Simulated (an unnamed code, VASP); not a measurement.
# One calculation of Sc, two programs

```
Sc
1.0
     3.11370    0.00000    0.00000
    -1.55685    2.69654    0.00000
     0.00000    0.00000    5.94885
Sc
2
Direct
  0.33333 0.66667 0.25000
  0.66667 0.33333 0.75000
```

Alike in both runs: task single point; functional PBEsol; k mesh 18 × 18 × 10; occupations gaussian, width 0.15 eV; no spin polarisation.

|  | VASP | unnamed code |
| --- | --- | --- |
| version | VASP 6.6.1 | unnamed code |
| potentials or method | VASP PAW PBE potentials, release 64 (Sc_sv) | scalar-relativistic, plane waves, PAW |
| plane-wave cutoff (eV) | 520 | 420 |
| valence electrons in the cell | 22 | 22 |

|  | VASP | unnamed code | unnamed code less VASP |
| --- | --- | --- | --- |
| gap on the k mesh at the Fermi level (eV) | none | none | - |
| pressure (GPa) | -2.0 | -2.0 | -0.05 |
| traceless stress, the component that is largest in VASP (GPa) | -9.00 | -9.02 | -0.022 |

VASP's potentials were made for PBE, not for PBEsol. A gap of «none» marks a metal or a gap that the smearing closes. The functional is the same, so the differences come from potentials, cutoffs and numerics.
